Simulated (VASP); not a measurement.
# Zn4HSe4 (a cell with a defect) in VASP: notebook, part 2 of 2

VASP 6.6.1.

**3. Single point, LDA**

File INCAR:

```
PREC = Accurate ; ENCUT = 520
EDIFF = 1E-6 ; ISMEAR = 0
SIGMA = 0.05 ; LREAL = F
LASPH = T ; NELM = 60
ALGO = Normal ; ISIF = 2
LWAVE = F ; LCHARG = F
GGA = CA ; NBANDS = 46
NELECT = 72.0
```

File KPOINTS:

```
regular mesh
0
Gamma
  6 6 6
```

File POSCAR:

```
Zn4HSe4
1.0
   -3.9820046754     -3.9820046754      0.0000000000
   -3.9820046754      3.9820046754      0.0000000000
    3.9820046754      0.0000000000     -5.2585263399
Zn Se H
4 4 1
Direct
    1.0000000000      1.0000000000      1.0000000000
    0.5000000000      0.5000000000      1.0000000000
    1.0000000000      0.5000000000      1.0000000000
    0.5000000000      1.0000000000      1.0000000000
    0.1101682683      0.6101682683      0.7203365366
    0.6101682683      0.1101682683      0.7203365366
    0.8898317317      0.8898317317      0.2796634634
    0.3898317317      0.3898317317      0.2796634634
    0.9583126007      0.2916459340      0.4088740959
```

Potentials or basis: VASP PAW LDA potentials, release 64 (Zn, Se, H).

Command:

```bash
cat potpaw_LDA.64/Zn/POTCAR potpaw_LDA.64/Se/POTCAR potpaw_LDA.64/H/POTCAR > POTCAR
mpirun -np 1 vasp_std > vasp.out
```

OUTCAR:

```text
PREC = Accurate
   ENCUT = 520
   EDIFF = 1E-6
   ISMEAR = 0
   LREAL = F
   LASPH = T
   NELM = 60
   ISIF = 2
   GGA = CA
   NELECT = 72.0

 ion  position               nearest neighbor table
   1  0.000  0.000  0.000-   5 2.48   6 2.48   7 2.48   8 2.48   3 2.82   4 2.82   3 2.82   4 2.82

   2  0.500  0.500  0.000-   5 2.48   6 2.48   7 2.48   8 2.48   3 2.82   4 2.82   4 2.82   3 2.82

   3  0.000  0.500  0.000-   5 2.48   6 2.48   7 2.48   8 2.48   1 2.82   2 2.82   1 2.82   2 2.82

   4  0.500  0.000  0.000-   5 2.48   6 2.48   7 2.48   8 2.48   1 2.82   2 2.82   2 2.82   1 2.82

   5  0.110  0.610  0.720-   1 2.48   2 2.48   3 2.48   4 2.48
   6  0.610  0.110  0.720-   1 2.48   2 2.48   3 2.48   4 2.48
   7  0.890  0.890  0.280-   1 2.48   2 2.48   3 2.48   4 2.48
   8  0.390  0.390  0.280-   1 2.48   2 2.48   3 2.48   4 2.48
   9  0.958  0.292  0.409-

  LATTYP: Found a body centered tetragonal cell.
 ALAT       =     5.6314050174
 C/A-ratio  =     1.8675717068

  Lattice vectors:

 A1 = (   0.0000000000,  -3.9820046754,   5.2585263399)
 A2 = (   0.0000000000,   3.9820046754,   5.2585263399)
 A3 = (  -3.9820046754,   0.0000000000,  -5.2585263399)

Analysis of symmetry for initial positions (statically):
=====================================================================
 Subroutine PRICEL returns:
 Original cell was already a primitive cell.

 Routine SETGRP: Setting up the symmetry group for a
 body centered tetragonal supercell.

 Subroutine GETGRP returns: Found  1 space group operations
 (whereof  1 operations were pure point group operations)
 out of a pool of 16 trial point group operations.

The static configuration has the point symmetry C_1 .

Analysis of symmetry for dynamics (positions and initial velocities):
=====================================================================
 Subroutine PRICEL returns:
 Original cell was already a primitive cell.

[... 143 lines left out ...]
  Fermi-wavevector in a.u.,A,eV,Ry     =   1.237333  2.338220 20.830412  1.530992
  Thomas-Fermi vector in A             =   2.371904
   LORBIT       =      0    0 simple, 1 ext, 2 COOP (PROOUT), +10 PAW based schemes
   GGA     = CA    functional components
   LHFCALC =     F    Hartree Fock is set to
   AEXX    =    0.0000 exact exchange contribution
   IVDW    =     0    specifies the selected vdW correction
   LEPSILON=     F    determine dielectric tensor
   LRPA    =     F    only Hartree local field effects (RPA)
 non-spin polarized calculation
 Gauss-broadening in eV      SIGMA  =   0.05
  energy-cutoff  :      520.00
  volume of cell :      166.76
 maximum number of plane-waves:      4555
 NGX is ok and might be reduce to    42

 number of electron      72.0000030 magnetization

 Free energy of the ion-electron system (eV)
  ---------------------------------------------------
  ext. energy  EPLUGINS =         0.00000000
  ---------------------------------------------------
  free energy    TOTEN  =       -33.24907833 eV

  energy without entropy =      -33.24907833  energy(sigma->0) =      -33.24907833

 E-fermi :   2.6628     XC(G=0): -10.1617

 val. band max:        2.4460371882   @ k =   0.0000   0.0000   0.0000
 cond. band min:       3.2573859050   @ k =   0.0000   0.0000   0.5000
 fundamental gap:      0.8113487168
 Fermi energy:         2.6628134435

 k-point     1 :       0.0000    0.0000    0.0000
  band No.  band energies     occupation
      1     -11.6247      2.00000
      2     -10.3799      2.00000
      3     -10.1833      2.00000
      4      -9.8661      2.00000
      5      -5.0932      2.00000
      6      -5.0010      2.00000
[... 1165 lines left out ...]
     45       8.3098      0.00000
     46       8.5613      0.00000

 [... further k-points ...]
[... 5 lines left out ...]
  --------------------------------------------------------------------------------------
  -------------------------------------------------------------------------------------
  Total       -7.1917656     -7.1967230     -9.3367283      1.7805024      1.3873262     -1.3427470
  in kB      -69.0953027    -69.1429320    -89.7031561     17.1062792     13.3288167    -12.9005196
  external PRESSURE =     -75.9804636 kB  Pullay stress =       0.0000000 kB

 VOLUME and BASIS-vectors are now :
 -----------------------------------------------------------------------------
  energy-cutoff  :      520.00
  volume of cell :      166.76
      direct lattice vectors                 reciprocal lattice vectors
    -3.982004675 -3.982004675  0.000000000    -0.125564895 -0.125564895 -0.095083673
    -3.982004675  3.982004675  0.000000000    -0.125564895  0.125564895 -0.095083673
     3.982004675  0.000000000 -5.258526340     0.000000000  0.000000000 -0.190167346

 POSITION                                       TOTAL-FORCE (eV/Angst)
 -----------------------------------------------------------------------------------
      0.00000      0.00000      0.00000        -0.129012      0.397475      0.141871
     -3.98200      0.00000      0.00000         0.296898     -0.103203      0.236167
     -1.99100      1.99100      0.00000         0.105359     -0.291247      0.230735
     -1.99100     -1.99100      0.00000        -0.385689      0.125038      0.143291
      0.00000      1.99100     -3.78791         0.386935     -0.412839      1.086301
      0.00000     -1.99100     -3.78791        -0.077902      0.077485     -0.114047
     -5.97301      0.00000     -1.47062        -0.441613      0.421609     -0.649354
     -1.99100      0.00000     -1.47062         0.069738     -0.076787      0.041492
     -3.34920     -2.65467     -2.15008         0.175285     -0.137530     -1.116457
 -----------------------------------------------------------------------------------
    total drift:                               -0.000005      0.000023      0.000265

  FREE ENERGIE OF THE ION-ELECTRON SYSTEM (eV)
  ---------------------------------------------------
  free  energy   TOTEN  =       -33.2490783331 eV

  energy  without entropy=      -33.2490783331  energy(sigma->0) =      -33.24907833
```

It took 17 min on 1 thread of Oxide Virtual Turin-like, shared host; peak memory 0.68 GiB.

Results:

- Free energy: -33.2491 eV
- Largest force: 1.225 eV/Å

Forces on the atoms (eV/Å):
```
Zn  -0.129  0.397  0.142
Zn   0.297 -0.103  0.236
Zn   0.105 -0.291  0.231
Zn  -0.386  0.125  0.143
Se   0.387 -0.413  1.086
Se  -0.078  0.077 -0.114
Se  -0.442  0.422 -0.649
Se   0.070 -0.077  0.041
H    0.175 -0.138 -1.116
```

Caveat: the cell carries a net charge on a neutralising background, which shifts energy and pressure; the cell is charged against a uniform background, so pressure and absolute levels hang on convention.
